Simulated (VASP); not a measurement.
# Ga3Sb (I4/mmm) in VASP: a series of runs

Runs on Ga3Sb. Level: PBE+D3(BJ). Tasks: single point.

All numbers are computed with VASP 6.6.1; they aren't measurements. Logs are shortened: lines on timing, memory, paths and dates and some standing lists are left out, and cuts for length are marked.

### 1 The cell of the first run

Symmetry: I4/mmm, No. 139, tetragonal system. Conventional cell: a = 4.172 Å, b = 4.172 Å, c = 9.211 Å, α = 90.00°, β = 90.00°, γ = 90.00°. Within 3.9 Å of Ga (site symmetry -4m2) lie 8 Ga at 2.95 to 3.11 Å and 4 Sb at 3.11 Å. Within 3.9 Å of Ga (site symmetry 4/mmm) lie 4 Sb at 2.95 Å and 8 Ga at 3.11 Å. Sb (site symmetry 4/mmm) has 12 Ga at 2.95 to 3.11 Å within 3.9 Å.

### 2 Single point, PBE+D3(BJ) (20.04 Å³/atom)

File INCAR:

```
SYSTEM = Ga3Sb
ALGO     = Fast           ! electronic algorithm
EDIFF    = 1E-6           ! SCF threshold, eV
ENCUT    = 520            ! plane-wave cutoff, eV
GGA      = PE             ! functional
ISIF     = 2              ! what is computed and relaxed
ISMEAR   = 0              ! smearing method
IVDW     = 12             ! dispersion correction
LASPH    = .TRUE.         ! aspherical terms in the spheres
LCHARG   = .FALSE.        ! write CHGCAR
LREAL    = .FALSE.        ! projectors in reciprocal space
LWAVE    = .FALSE.        ! write WAVECAR
NBANDS   = 30             ! bands
NELM     = 100            ! most SCF steps
PREC     = Accurate       ! precision mode
SIGMA    = 0.15           ! smearing width, eV
```

File KPOINTS:

```
k-points
0
G
  14 14 14
  0 0 0
```

File POSCAR:

```
Ga3Sb
1.0
   -2.0861276993      2.0861276993      4.6055441217
    2.0861276993     -2.0861276993      4.6055441217
    2.0861276993      2.0861276993     -4.6055441217
Ga Sb
3 1
Direct
    0.7500000000      0.2500000000      0.5000000000
    0.2500000000      0.7500000000      0.5000000000
    0.5000000000      0.5000000000      0.0000000000
    0.0000000000      0.0000000000      0.0000000000
```

Potentials or basis: VASP PAW PBE potentials, release 64 (Ga_d, Sb).

Command:

```console
$ cat potpaw_PBE.64/Ga_d/POTCAR potpaw_PBE.64/Sb/POTCAR > POTCAR
$ mpirun -np 1 vasp_std > vasp.out
```

OUTCAR:

```text
SYSTEM = Ga3Sb
   EDIFF = 1E-6
   ENCUT = 520
   GGA = PE
   ISIF = 2
   ISMEAR = 0
   IVDW = 12
   LASPH = .TRUE.
   LREAL = .FALSE.
   NELM = 100
   PREC = Accurate
 IVDW          = 12

 ion  position               nearest neighbor table
   1  0.750  0.250  0.500-   4 3.11   4 3.11   4 3.11   4 3.11
   2  0.250  0.750  0.500-   4 3.11   4 3.11   4 3.11   4 3.11
   3  0.500  0.500  0.000-   4 2.95   4 2.95   4 2.95   4 2.95
   4  0.000  0.000  0.000-   3 2.95   3 2.95   3 2.95   3 2.95   2 3.11   1 3.11   2 3.11   2 3.11
                             1 3.11   1 3.11   2 3.11   1 3.11

  LATTYP: Found a body centered tetragonal cell.
 ALAT       =     4.1722553986
 C/A-ratio  =     2.2077000000

  Lattice vectors:

 A1 = (  -2.0861276993,   2.0861276993,   4.6055441217)
 A2 = (   2.0861276993,  -2.0861276993,   4.6055441217)
 A3 = (   2.0861276993,   2.0861276993,  -4.6055441217)

Analysis of symmetry for initial positions (statically):
=====================================================================
 Subroutine PRICEL returns:
 Original cell was already a primitive cell.

 Routine SETGRP: Setting up the symmetry group for a
 body centered tetragonal supercell.

 Subroutine GETGRP returns: Found 16 space group operations
 (whereof 16 operations were pure point group operations)
 out of a pool of 16 trial point group operations.

The static configuration has the point symmetry D_4h.

Analysis of symmetry for dynamics (positions and initial velocities):
=====================================================================
 Subroutine PRICEL returns:
 Original cell was already a primitive cell.

 Routine SETGRP: Setting up the symmetry group for a
 body centered tetragonal supercell.

 Subroutine GETGRP returns: Found 16 space group operations
 (whereof 16 operations were pure point group operations)
 out of a pool of 16 trial point group operations.

The dynamic configuration has the point symmetry D_4h.

 Subroutine INISYM returns: Found 16 space group operations
 (whereof 16 operations are pure point group operations),
 and found     1 'primitive' translations

----------------------------------------------------------------------------------------

                                     Primitive cell

  volume of cell :      80.1720

  direct lattice vectors                    reciprocal lattice vectors
    -2.086127699  2.086127699  4.605544122     0.000000000  0.239678520  0.108564805
     2.086127699 -2.086127699  4.605544122     0.239678520  0.000000000  0.108564805
     2.086127699  2.086127699 -4.605544122     0.239678520  0.239678520  0.000000000

  length of vectors
     5.469450997  5.469450997  5.469450997     0.263119954  0.263119954  0.338956614

  position of ions in fractional coordinates (direct lattice)
     0.750000000  0.250000000  0.500000000
     0.250000000  0.750000000  0.500000000
     0.500000000  0.500000000  0.000000000
     0.000000000  0.000000000  0.000000000

  ion indices of the primitive-cell ions
   primitive index   ion index
                 1           1
                 2           2
                 3           3
                 4           4

----------------------------------------------------------------------------------------

 KPOINTS: k-points

Automatic generation of k-mesh.
 Grid dimensions read from file:
 generate k-points for:   14   14   14

 Generating k-lattice:

  Cartesian coordinates                     Fractional coordinates (reciprocal lattice)
     0.000000000  0.017119894  0.007754629     0.071428571  0.000000000  0.000000000
     0.017119894  0.000000000  0.007754629     0.000000000  0.071428571  0.000000000
     0.017119894  0.017119894  0.000000000     0.000000000  0.000000000  0.071428571

  Length of vectors
     0.018794282  0.018794282  0.024211187

  Shift w.r.t. Gamma in fractional coordinates (k-lattice)
     0.000000000  0.000000000  0.000000000

 Subroutine IBZKPT returns following result:
 ===========================================

 Found    244 irreducible k-points:

 Following reciprocal coordinates:
            Coordinates               Weight
  0.000000  0.000000  0.000000      1.000000
  0.071429  0.000000 -0.000000      8.000000
  0.142857  0.000000 -0.000000      8.000000
  0.214286  0.000000 -0.000000      8.000000
  0.285714  0.000000 -0.000000      8.000000
  0.357143  0.000000 -0.000000      8.000000
[... 16 lines left out ...]
  0.214286  0.142857 -0.000000     16.000000
  0.285714  0.142857 -0.000000     16.000000
 [... further k-points ...]
   k-points           NKPTS =    244   k-points in BZ     NKDIM =    244   number of bands    NBANDS=     30
   number of dos      NEDOS =    301   number of ions     NIONS =      4
   total plane-waves  NPLWV =  74088
   dimension x,y,z NGX =    42 NGY =   42 NGZ =   42
   dimension x,y,z NGXF=    84 NGYF=   84 NGZF=   84
   ions per type =               3   1
   NGX,Y,Z   is equivalent  to a cutoff of  12.77, 12.77, 12.77 a.u.
   NGXF,Y,Z  is equivalent  to a cutoff of  25.53, 25.53, 25.53 a.u.
 SYSTEM =  Ga3Sb
   PREC   = accura    normal or accurate (medium, high low for compatibility)
   ISTART =      0    job   : 0-new  1-cont  2-samecut
   ICHARG =      2    charge: 1-file 2-atom 10-const
   ISPIN  =      1    spin polarized calculation?
   LNONCOLLINEAR =      F non collinear calculations
   LSORBIT =      F    spin-orbit coupling
   LASPH  =      T    aspherical Exc in radial PAW
   ENCUT  =  520.0 eV  38.22 Ry    6.18 a.u.  10.17 10.17 10.17*2*pi/ulx,y,z
   NELM   =    100;   NELMIN=  2; NELMDL= -5     # of ELM steps
   EDIFF  = 0.1E-05   stopping-criterion for ELM
   LREAL  =      F    real-space projection
   EDIFFG = 0.1E-04   stopping-criterion for IOM
   NSW    =      0    number of steps for IOM
   IBRION =     -1    ionic relax: 0-MD 1-quasi-New 2-CG
   NFREE  =      0    steps in history (QN), initial steepest desc. (CG)
   ISIF   =      2    stress and relaxation
   ISYM   =      2    0-nonsym 1-usesym 2-fastsym
   POTIM  = 0.5000    time-step for ionic-motion
   TEBEG  =    0.0;   TEEND  =   0.0 temperature during run
   PSTRESS=    0.0 pullay stress
   NELECT =      44.0000    total number of electrons
   NUPDOWN=      -1.0000    fix difference up-down
   EMIN   =  10.00;   EMAX   =-10.00  energy-range for DOS
   EFERMI =   0.00;   METHOD = LEGACY
   ISMEAR =     0;   SIGMA  =   0.15  broadening in eV -4-tet -1-fermi 0-gaus
   EFERMI_NEDOS =   21; number of points for ismear=-14 and -15
   IALGO  =     68    algorithm
   IMIX   =      4    mixing-type and parameters
     AMIX     =   0.40;   BMIX     =  1.00
     AMIX_MAG =   1.60;   BMIX_MAG =  1.00
  volume/ion in A,a.u.               =      20.04       135.26
  Fermi-wavevector in a.u.,A,eV,Ry     =   1.340350  2.532894 24.443377  1.796538
  Thomas-Fermi vector in A             =   2.468670
   LORBIT       =      0    0 simple, 1 ext, 2 COOP (PROOUT), +10 PAW based schemes
   GGA     = PE    functional components
   LHFCALC =     F    Hartree Fock is set to
   AEXX    =    0.0000 exact exchange contribution
   IVDW    =    12    specifies the selected vdW correction
   LEPSILON=     F    determine dielectric tensor
   LRPA    =     F    only Hartree local field effects (RPA)
 non-spin polarized calculation
 RMM-DIIS sequential band-by-band and
 Gauss-broadening in eV      SIGMA  =   0.15
  energy-cutoff  :      520.00
  volume of cell :       80.17
 maximum number of plane-waves:      2173
 NGX is ok and might be reduce to    42

 number of electron      43.9999982 magnetization

 Free energy of the ion-electron system (eV)
  ---------------------------------------------------
  ext. energy  EPLUGINS =         0.00000000
  ---------------------------------------------------
  free energy    TOTEN  =       -12.45421050 eV

  energy without entropy =      -12.43542945  energy(sigma->0) =      -12.44481998

 E-fermi :   6.9867     XC(G=0): -10.9522

 val. band max:        6.9815166690   @ k =  -0.0714  -0.4286   0.0714
 cond. band min:       6.9939155627   @ k =   0.5000   0.3571  -0.0000
 fundamental gap:      0.0123988937
 Fermi energy:         6.9866701333

 k-point     1 :       0.0000    0.0000    0.0000
  band No.  band energies     occupation
      1      -8.0488      2.00000
      2      -8.0027      2.00000
      3      -7.9743      2.00000
      4      -7.9266      2.00000
      5      -7.9266      2.00000
      6      -7.9217      2.00000
[... 22 lines left out ...]
     29      14.9603      0.00000
     30      15.4826      0.00000

 k-point     2 :       0.0714    0.0000   -0.0000
  band No.  band energies     occupation
      1      -8.0449      2.00000
      2      -8.0012      2.00000
      3      -7.9711      2.00000
      4      -7.9358      2.00000
      5      -7.9344      2.00000
      6      -7.9153      2.00000
[... 22 lines left out ...]
     29      15.4142      0.00000
     30      15.8770      0.00000

 k-point     3 :       0.1429    0.0000   -0.0000
  band No.  band energies     occupation
      1      -8.0334      2.00000
      2      -7.9976      2.00000
      3      -7.9621      2.00000
      4      -7.9470      2.00000
      5      -7.9404      2.00000
      6      -7.9117      2.00000
[... 22 lines left out ...]
     29      16.1746      0.00000
     30      16.3096      0.00000

 k-point     4 :       0.2143    0.0000   -0.0000
  band No.  band energies     occupation
      1      -8.0150      2.00000
      2      -7.9932      2.00000
      3      -7.9572      2.00000
      4      -7.9493      2.00000
      5      -7.9390      2.00000
      6      -7.9087      2.00000
[... 616 lines left out ...]
     29      13.5323      0.00000
     30      15.6267      0.00000

 k-point    23 :       0.2143    0.1429   -0.0000
  band No.  band energies     occupation
      1      -8.0148      2.00000
      2      -7.9953      2.00000
      3      -7.9620      2.00000
      4      -7.9518      2.00000
      5      -7.9299      2.00000
      6      -7.9152      2.00000
[... 22 lines left out ...]
     29      12.3273      0.00000
     30      15.0174      0.00000

 k-point    24 :       0.2857    0.1429   -0.0000
  band No.  band energies     occupation
      1      -8.0053      2.00000
      2      -7.9878      2.00000
      3      -7.9642      2.00000
      4      -7.9415      2.00000
      5      -7.9227      2.00000
      6      -7.9120      2.00000
[... 22 lines left out ...]
     29      11.9473      0.00000
     30      15.0943      0.00000

 [... further k-points ...]

------------------------ aborting loop because EDIFF is reached ----------------------------------------

 Edisp (eV)   -1.48918

 E8    (eV) :    -0.6917

  FORCE on cell =-STRESS in cart. coord.  units (eV):
  Direction    XX          YY          ZZ          XY          YZ          ZX
  --------------------------------------------------------------------------------------
  -------------------------------------------------------------------------------------
  Total       1.17707     1.17707     0.90307     0.00000     0.00000     0.00000
  in kB      23.52286    23.52286    18.04716     0.00000     0.00000     0.00000
  external pressure =       21.70 kB  Pullay stress =        0.00 kB

 VOLUME and BASIS-vectors are now :
 -----------------------------------------------------------------------------
  energy-cutoff  :      520.00
  volume of cell :       80.17
      direct lattice vectors                 reciprocal lattice vectors
    -2.086127699  2.086127699  4.605544122     0.000000000  0.239678520  0.108564805
     2.086127699 -2.086127699  4.605544122     0.239678520  0.000000000  0.108564805
     2.086127699  2.086127699 -4.605544122     0.239678520  0.239678520  0.000000000

 POSITION                                       TOTAL-FORCE (eV/Angst)
 -----------------------------------------------------------------------------------
      0.00000      2.08613      2.30277        -0.000000      0.000000     -0.000000
      2.08613      0.00000      2.30277         0.000000     -0.000000     -0.000000
      0.00000      0.00000      4.60554         0.000000     -0.000000      0.000000
      0.00000      0.00000      0.00000         0.000000     -0.000000      0.000000
 -----------------------------------------------------------------------------------
    total drift:                               -0.000000      0.000000      0.000000

  FREE ENERGIE OF THE ION-ELECTRON SYSTEM (eV)
  ---------------------------------------------------
  free  energy   TOTEN  =       -13.9433920762 eV

  energy  without entropy=      -13.9246110234  energy(sigma->0) =      -13.93400155
```

Wall time 7.2 min (1 thread of AMD EPYC 9R45 (Zen 5), shared host); peak memory 0.6 GiB.

Results:

| Quantity | Value |
| --- | --- |
| Free energy | -13.9434 eV |
| Pressure | 2.2 GPa |
| Band gap on the k mesh | zero (bands 22 and 23 overlap by 4.88 eV) |
| Dispersion energy per atom | -0.372 eV |

Levels at points of the mesh, in eV from the Fermi level:
```
           k point  band 19  band 20  band 21  band 22  band 23  band 24  band 25  band 26
(0.00, 0.00, 0.00)    -2.77    -1.99    -1.99    -1.60    -0.44    -0.44     0.91     1.08
(0.50, 0.00, 0.00)    -5.38    -1.02    -0.32    -0.17     0.36     1.73     2.77     3.38
(0.50, 0.50, 0.00)    -5.26    -5.25    -4.55    -0.53    -0.01     0.19     0.94     7.06
(0.50, 0.50, 0.50)    -3.28    -3.28    -2.25     2.38     2.80     2.80     4.02     4.39
```

Caveat: spin-orbit coupling is left out, which moves the levels of the heavy elements.

[end of part 1 of 2]
